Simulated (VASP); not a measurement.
# KH17O9 in VASP: a series of runs, part 2 of 2

VASP 6.6.1.

### 3 Single point, r2SCAN+D3(BJ)

POSCAR reads:

```
KH17O9
1.0
    7.1738770000      0.0000000000      0.0000000000
    0.0000000000      7.1738770000      0.0000000000
    0.0000000000      0.0000000000      7.1738770000
O H K
9 17 1
Direct
    0.9563726838      0.5005940303      0.6404486723
    0.4661914332      0.1549789605      0.3019984870
    0.9645551492      1.0106111382      0.3296822625
    0.2111131819      0.9349198488      0.0466832649
    0.2132459199      0.3980971517      0.8974226907
    0.5213220132      0.5137947026      0.4215015117
    0.7440188896      0.2179713982      0.0242686068
    0.7233327251      0.8271538528      0.6301613479
    0.6974332010      0.2139707720      0.5790174546
    0.9340834809      0.6317922652      0.6656651626
    0.8345278292      0.4415882793      0.6254219302
    0.5673501232      0.1650432535      0.3998117057
    0.4231184895      0.0293286322      0.3066403285
    0.8708122540      1.0683483979      0.2513564144
    0.9031239315      0.9241028247      0.4164554257
    0.2537679417      1.0567089455      0.0194455522
    0.1328152128      0.9566932915      0.1563310885
    0.2613091917      0.5171680529      0.8770153154
    0.0788973661      0.4103917589      0.8616958445
    0.5657192059      0.5107558995      0.2944014791
    0.5923575216      0.4203584756      0.4904461005
    0.7167811770      0.2334581426     -0.1058144710
    0.6230243423      0.1852275973      0.0780609983
    0.6754785453      0.9513265979      0.6151764241
    0.6531196451      0.7538322723      0.5484621495
    0.8183162326      0.1932985469      0.5350384457
    0.1993482743      0.3170809870      0.4932061144
```

INCAR.step1 reads:

```
SYSTEM = KH17O9
  ALGO = Normal
  EDIFF = 1E-5
  ENCUT = 580
  GGA = PE
  GGA_COMPAT = .FALSE.
  ISMEAR = -1
  LASPH = .TRUE.
  LCHARG = .FALSE.
  LREAL = .FALSE.
  LWAVE = .TRUE.
  NBANDS = 59
  NELM = 120
  PREC = Accurate
  SIGMA = 0.05
```

INCAR.step2 reads:

```
SYSTEM = KH17O9
  ALGO = Normal
  EDIFF = 1E-6
  ENCUT = 580
  GGA_COMPAT = .FALSE.
  ISIF = 2
  ISMEAR = -1
  ISTART = 1
  IVDW = 12
  LASPH = .TRUE.
  LCHARG = .TRUE.
  LELF = .TRUE.
  LMIXTAU = .TRUE.
  LREAL = .FALSE.
  LVHAR = .TRUE.
  LWAVE = .FALSE.
  METAGGA = R2SCAN
  NBANDS = 59
  NELM = 120
  PREC = Accurate
  SIGMA = 0.05
  VDW_A1 = 0.49484001
  VDW_A2 = 5.73083694
  VDW_S6 = 1.0
  VDW_S8 = 0.78981345
```

KPOINTS reads:

```
k-points
0
G
  1 1 1
  0 0 0
```

Potentials or basis: VASP PAW PBE potentials, release 64 (O, H, K_sv).

On the command line:

```sh
$ cat potpaw_PBE.64/O/POTCAR potpaw_PBE.64/H/POTCAR potpaw_PBE.64/K_sv/POTCAR > POTCAR
$ cp INCAR.step1 INCAR
$ mpirun -np 1 vasp_gam > vasp.out
$ cp INCAR.step2 INCAR
$ mpirun -np 1 vasp_gam > vasp.out
```

OUTCAR:

```text
SYSTEM = KH17O9
   EDIFF = 1E-6
   ENCUT = 580
   ISIF = 2
   ISMEAR = -1
   ISTART = 1
   IVDW = 12
   LASPH = .TRUE.
   LREAL = .FALSE.
   METAGGA = R2SCAN
   NELM = 120
   PREC = Accurate
 IVDW          = 12

 ion  position               nearest neighbor table
   1  0.956  0.501  0.640-  10 0.97  11 0.98  27 2.43
   2  0.466  0.155  0.302-  13 0.95  12 1.01  27 2.63
   3  0.965  0.011  0.330-  14 0.97  15 0.98
   4  0.211  0.935  0.047-  16 0.95  17 0.98
   5  0.213  0.398  0.897-  18 0.93  19 1.00
   6  0.521  0.514  0.422-  20 0.97  21 0.98  27 2.76
   7  0.744  0.218  0.024-  22 0.96  23 0.98
   8  0.723  0.827  0.630-  25 0.93  24 0.96
   9  0.697  0.214  0.579-  26 0.93
  10  0.934  0.632  0.666-   1 0.97
  11  0.835  0.442  0.625-   1 0.98
  12  0.567  0.165  0.400-   2 1.01
  13  0.423  0.029  0.307-   2 0.95
  14  0.871  0.068  0.251-   3 0.97
[... 10 lines left out ...]
  25  0.653  0.754  0.548-   8 0.93
  26  0.818  0.193  0.535-   9 0.93
  27  0.199  0.317  0.493-   1 2.43   2 2.63   6 2.76

  LATTYP: Found a simple cubic cell.
 ALAT       =     7.1738770000

[... 209 lines left out ...]
 fundamental gap:      4.5944637076
 Fermi energy:        -2.6297381254

 k-point     1 :       0.0000    0.0000    0.0000
  band No.  band energies     occupation
      1     -32.8744      2.00000
      2     -24.7509      2.00000
      3     -24.6548      2.00000
      4     -24.3544      2.00000
      5     -24.2206      2.00000
      6     -24.0266      2.00000
[... 44 lines left out ...]
     51       5.4555      0.00000
     52       5.7827      0.00000
 [bands above 52 left out]

------------------------ aborting loop because EDIFF is reached ----------------------------------------

 Edisp (eV)   -0.42960

 E8    (eV) :    -0.0803

  FORCE on cell =-STRESS in cart. coord.  units (eV):
  Direction    XX          YY          ZZ          XY          YZ          ZX
  --------------------------------------------------------------------------------------
  -------------------------------------------------------------------------------------
  Total       2.24749     3.68310    -1.00457    -0.51529     1.66699    -0.89612
  in kB       9.75320    15.98313    -4.35944    -2.23613     7.23404    -3.88880
  external pressure =        7.13 kB  Pullay stress =        0.00 kB

 VOLUME and BASIS-vectors are now :
 -----------------------------------------------------------------------------
  energy-cutoff  :      580.00
  volume of cell :      369.20
      direct lattice vectors                 reciprocal lattice vectors
     7.173877000  0.000000000  0.000000000     0.139394640  0.000000000  0.000000000
     0.000000000  7.173877000  0.000000000     0.000000000  0.139394640  0.000000000
     0.000000000  0.000000000  7.173877000     0.000000000  0.000000000  0.139394640

 POSITION                                       TOTAL-FORCE (eV/Angst)
 -----------------------------------------------------------------------------------
      6.86090      3.59120      4.59450        -0.412664      0.751344      0.250075
      3.34440      1.11180      2.16650         0.331253      0.077203     -0.141660
      6.91960      0.07612      2.36510         0.140076     -0.096494      0.611357
      1.51450      6.70700      0.33490        -0.217863     -0.759937      0.566782
      1.52980      2.85590      6.43800        -1.753956     -1.838005      0.011430
      3.73990      3.68590      3.02380        -0.226344      1.172955      0.041825
[... 19 lines left out ...]
      5.87050      1.38670      3.83830         1.493609     -0.467461     -0.607841
      1.43010      2.27470      3.53820         0.511732     -0.333493     -0.314654
 -----------------------------------------------------------------------------------
    total drift:                               -0.001001     -0.000256      0.000516

  FREE ENERGIE OF THE ION-ELECTRON SYSTEM (eV)
  ---------------------------------------------------
  free  energy   TOTEN  =      -145.6807761956 eV

  energy  without entropy=     -145.6807761956  energy(sigma->0) =     -145.68077620
```

OUTCAR.step1:

```text
SYSTEM = KH17O9
   EDIFF = 1E-5
   ENCUT = 580
   GGA = PE
   ISMEAR = -1
   LASPH = .TRUE.
[... 330 lines left out ...]
      3.73990      3.68590      3.02380        -0.587346      1.522246      0.140347
[... 19 lines left out ...]
      5.87050      1.38670      3.83830         1.848320     -0.528131     -0.750134
      1.43010      2.27470      3.53820         0.493110     -0.316061     -0.324333
 -----------------------------------------------------------------------------------
    total drift:                               -0.001741     -0.000434      0.000438

  FREE ENERGIE OF THE ION-ELECTRON SYSTEM (eV)
  ---------------------------------------------------
  free  energy   TOTEN  =      -129.6178817471 eV

  energy  without entropy=     -129.6178817471  energy(sigma->0) =     -129.61788175
```

OSZICAR.step1:

```text
N       E                     dE             d eps       ncg     rms          rms(c)
DAV:   1     0.741933049677E+03    0.74193E+03   -0.43871E+04   118   0.133E+03
DAV:   2    -0.614640664856E+02   -0.80340E+03   -0.75831E+03   153   0.330E+02
DAV:   3    -0.142842714070E+03   -0.81379E+02   -0.80981E+02   148   0.111E+02
DAV:   4    -0.145373024421E+03   -0.25303E+01   -0.25251E+01   172   0.172E+01
DAV:   5    -0.145438708841E+03   -0.65684E-01   -0.65611E-01   188   0.233E+00    0.235E+01
DAV:   6    -0.130203780116E+03    0.15235E+02   -0.53076E+01   140   0.279E+01    0.915E+00
DAV:   7    -0.129863494656E+03    0.34029E+00   -0.22108E+00   148   0.519E+00    0.585E+00
DAV:   8    -0.129618731610E+03    0.24476E+00   -0.66514E-01   148   0.377E+00    0.102E+00
DAV:   9    -0.129605348774E+03    0.13383E-01   -0.10721E-01   140   0.131E+00    0.400E-01
DAV:  10    -0.129614927194E+03   -0.95784E-02   -0.15289E-02   156   0.502E-01    0.193E-01
DAV:  11    -0.129617659960E+03   -0.27328E-02   -0.18726E-03   148   0.258E-01    0.767E-02
DAV:  12    -0.129618030400E+03   -0.37044E-03   -0.91379E-04   140   0.166E-01    0.424E-02
DAV:  13    -0.129617927913E+03    0.10249E-03   -0.17855E-04   140   0.686E-02    0.142E-02
DAV:  14    -0.129617882467E+03    0.45446E-04   -0.43307E-05   132   0.297E-02    0.743E-03
DAV:  15    -0.129617881747E+03    0.71960E-06   -0.39205E-06   108   0.115E-02
   1 F= -.12961788E+03 E0= -.12961788E+03  d E =-.424176E-10
```

It took 4.3 min on 1 thread of Intel Xeon 8481C, shared host; peak memory 0.47 GiB.

Results:

* Free energy: -145.6808 eV
* Pressure: 0.7 GPa
* Largest force: 2.541 eV/Å
* Dispersion energy per atom: -0.016 eV

Forces in eV/Å, atoms in the order of the input:
```
O   -0.413  0.751  0.250
O    0.331  0.077 -0.142
O    0.140 -0.096  0.611
O   -0.218 -0.760  0.567
O   -1.754 -1.838  0.011
O   -0.226  1.173  0.042
O   -0.403 -0.083  0.670
O    1.378  0.204  0.669
O   -1.785  0.694  0.540
H   -0.323 -0.078 -0.018
H   -0.254 -0.247  0.106
H   -0.037  0.169  0.325
H   -0.169 -0.753 -0.310
H   -0.156 -0.092 -0.272
H   -0.037  0.363 -0.323
H    0.446  1.019 -0.479
H   -0.145 -0.334 -0.268
H    0.717  1.760 -0.097
H    1.309  0.001  0.299
H   -0.020 -0.206  0.104
H    0.437 -0.741  0.022
H    0.166 -0.122 -0.759
H    0.227  0.148  0.197
H   -0.014  1.281  0.308
H   -1.201 -1.488 -1.131
H    1.494 -0.467 -0.608
K    0.512 -0.333 -0.315
```

Caveat: the k points lie up to 0.88 Å⁻¹ apart, too coarse for converged energies, forces and pressures; the PAW data sets were made with another functional, which shifts forces and pressure a little.

### 4 Single point, r2SCAN+D3(BJ)

POSCAR reads:

```
KH17O9
1.0
    7.1738770000      0.0000000000      0.0000000000
    0.0000000000      7.1738770000      0.0000000000
    0.0000000000      0.0000000000      7.1738770000
O H K
9 17 1
Direct
    0.9598714893      0.4995067521      0.6371589588
    0.4603089794      0.1623389974      0.3057621423
    0.9663394006      1.0032092828      0.3268107329
    0.1997664582      0.9324107453      0.0551863379
    0.2085622600      0.4029759640      0.9081003201
    0.5239426324      0.5086231615      0.4244566780
    0.7355018772      0.2184174610      0.0176473614
    0.7334248970      0.8290356804      0.6308165027
    0.7034829284      0.2085343811      0.5695943769
    0.9246325244      0.6284189149      0.6570923923
    0.8385842133      0.4284433647      0.6431250494
    0.5696640743      0.1725148062      0.3915595430
    0.4413094900      0.0277395333      0.2861493165
    0.8861456643      1.0504222473      0.2287744828
    0.8831068612      0.9416247310      0.4195360472
    0.2403442379      1.0506452787      0.0342353235
    0.1168127081      0.9385022910      0.1641790067
    0.2644734500      0.5257268838      0.8973529934
    0.0910943971      0.4140996563      0.8447175774
    0.5415202965      0.4671114378      0.2970499773
    0.6006793816      0.4108657007      0.4792945293
    0.7154151096      0.2255265876     -0.1152654276
    0.6154691529      0.2064434615      0.0822010191
    0.6734573230      0.9460574805      0.6411735244
    0.6580960337      0.7464164775      0.5632519208
    0.8201562419      0.1728214744      0.5142407655
    0.2002404000      0.3157427985      0.4955340048
```

INCAR.step1 reads:

```
ALGO     = Normal         # electronic algorithm
EDIFF    = 1E-5           # SCF threshold, eV
ENCUT    = 580            # plane-wave cutoff, eV
GGA      = PE             # functional
GGA_COMPAT= False        
ISMEAR   = -1             # smearing method
LASPH    = True           # aspherical terms in the spheres
LCHARG   = False          # write CHGCAR
LREAL    = False          # projectors in reciprocal space
LWAVE    = True           # write WAVECAR
NBANDS   = 59             # bands
NELM     = 120            # most SCF steps
PREC     = Accurate       # precision mode
SIGMA    = 0.05           # smearing width, eV
```

INCAR.step2 reads:

```
ALGO     = Normal         # electronic algorithm
EDIFF    = 1E-6           # SCF threshold, eV
ENCUT    = 580            # plane-wave cutoff, eV
GGA_COMPAT= False        
ISIF     = 2              # what is computed and relaxed
ISMEAR   = -1             # smearing method
ISTART   = 1            
IVDW     = 12             # dispersion correction
LASPH    = True           # aspherical terms in the spheres
LCHARG   = False          # write CHGCAR
LMIXTAU  = True         
LREAL    = False          # projectors in reciprocal space
LWAVE    = False          # write WAVECAR
METAGGA  = R2SCAN         # meta-GGA
NBANDS   = 59             # bands
NELM     = 120            # most SCF steps
PREC     = Accurate       # precision mode
SIGMA    = 0.05           # smearing width, eV
VDW_A1   = 0.49484001   
VDW_A2   = 5.73083694   
VDW_S6   = 1.0          
VDW_S8   = 0.78981345
```

KPOINTS reads:

```
k-points
0
Gamma
  1 1 1
```

Potentials or basis: VASP PAW PBE potentials, release 64 (O, H, K_sv).

On the command line:

```sh
$ cat potpaw_PBE.64/O/POTCAR potpaw_PBE.64/H/POTCAR potpaw_PBE.64/K_sv/POTCAR > POTCAR
$ cp INCAR.step1 INCAR
$ mpirun -np 1 vasp_gam > vasp.out
$ cp INCAR.step2 INCAR
$ mpirun -np 1 vasp_gam > vasp.out
```

OUTCAR:

```text
EDIFF = 1E-6
   ENCUT = 580
   ISIF = 2
   ISMEAR = -1
   ISTART = 1
   IVDW = 12
   LASPH = True
   LREAL = False
   METAGGA = R2SCAN
   NELM = 120
   PREC = Accurate
 IVDW          = 12

 ion  position               nearest neighbor table
   1  0.960  0.500  0.637-  10 0.97  11 1.01  27 2.40
   2  0.460  0.162  0.306-  13 0.99  12 1.00  27 2.56
   3  0.966  0.003  0.327-  14 0.97  15 1.00
   4  0.200  0.932  0.055-  16 0.91  17 0.98
[... 304 lines left out ...]
  -------------------------------------------------------------------------------------
  Total       2.33519     3.25886    -0.90519    -2.17970     1.36961     0.76569
  in kB      10.13377    14.14212    -3.92817    -9.45902     5.94357     3.32277
  external pressure =        6.78 kB  Pullay stress =        0.00 kB

 VOLUME and BASIS-vectors are now :
 -----------------------------------------------------------------------------
  energy-cutoff  :      580.00
  volume of cell :      369.20
      direct lattice vectors                 reciprocal lattice vectors
     7.173877000  0.000000000  0.000000000     0.139394640  0.000000000  0.000000000
     0.000000000  7.173877000  0.000000000     0.000000000  0.139394640  0.000000000
     0.000000000  0.000000000  7.173877000     0.000000000  0.000000000  0.139394640

 POSITION                                       TOTAL-FORCE (eV/Angst)
 -----------------------------------------------------------------------------------
      6.88600      3.58340      4.57090        -1.704259      0.052160      0.456052
      3.30220      1.16460      2.19350        -0.143837     -1.447769     -0.948278
      6.93240      0.02302      2.34450        -0.703572     -0.144516      1.003107
      1.43310      6.68900      0.39590        -0.897007     -3.384717      0.716591
      1.49620      2.89090      6.51460         0.922763     -0.102756      0.265331
      3.75870      3.64880      3.04500         0.104976      0.482836     -0.498905
[... 19 lines left out ...]
      5.88370      1.23980      3.68910         0.135289      0.063176     -0.027501
      1.43650      2.26510      3.55490         0.436662     -0.393684     -0.293877
 -----------------------------------------------------------------------------------
    total drift:                               -0.000828     -0.002207     -0.000896

  FREE ENERGIE OF THE ION-ELECTRON SYSTEM (eV)
  ---------------------------------------------------
  free  energy   TOTEN  =      -145.5616714236 eV

  energy  without entropy=     -145.5616714236  energy(sigma->0) =     -145.56167142
```

It took 2.5 min on 1 thread of Intel Xeon 8481C, shared host; peak memory 0.47 GiB.

Results:

```
Free energy                : -145.5617 eV
Pressure                   : 0.7 GPa
Largest force              : 3.574 eV/Å
Dispersion energy per atom : -0.016 eV
```

Forces on the atoms (eV/Å):
```
O   -1.704  0.052  0.456
O   -0.144 -1.448 -0.948
O   -0.704 -0.145  1.003
O   -0.897 -3.385  0.717
O    0.923 -0.103  0.265
O    0.105  0.483 -0.499
O   -0.074 -0.043  0.715
O    1.949 -0.552  0.435
O   -0.273  0.521  0.237
H   -0.088  0.168  0.092
H    0.829  0.101 -0.285
H    0.204 -0.086  0.817
H    0.014  0.805 -0.106
H   -0.258  0.202 -0.258
H    0.519  0.031 -0.559
H    1.004  3.323 -0.632
H    0.377 -0.084 -0.412
H   -0.207 -0.229  0.143
H   -0.527  0.363 -0.156
H   -0.357  0.612 -0.274
H    0.492 -0.587  1.099
H   -0.218 -0.188 -0.218
H    0.278  0.032 -0.436
H   -0.537  1.607  0.086
H   -1.279 -1.118 -0.961
H    0.135  0.063 -0.028
K    0.437 -0.394 -0.294
```

Levels at points of the mesh, in eV from the Fermi level:
```csv
k point,band 37,band 38,band 39,band 40,band 41,band 42,band 43,band 44
"(0.00, 0.00, 0.00)",-2.10,-1.82,-1.32,-1.29,3.41,6.22,6.32,6.51
```

Caveat: the k points lie up to 0.88 Å⁻¹ apart, too coarse for converged energies, forces and pressures; the PAW data sets were made with another functional, which shifts forces and pressure a little.

### 5 Summary

```tsv
cell	pressure (GPa)	largest force (eV/Å)
as given, atomic positions A	-0.5	2.22
as given, atomic positions B	0.7	2.54
as given, atomic positions C	0.7	3.57
```

Alike in all rows: task single point; level r2SCAN+D3(BJ); potentials or basis VASP PAW PBE potentials, release 64 (O, H, K_sv); no spin polarisation; k mesh 1 × 1 × 1; cutoff (eV) 580; smearing fermi-dirac 0.05 eV.

Caveats: all runs use coarse meshes; the PAW data sets were made with another functional, which shifts forces and pressure a little.

Total energies depend on the potentials used, so only differences within one code and one set of settings carry meaning.
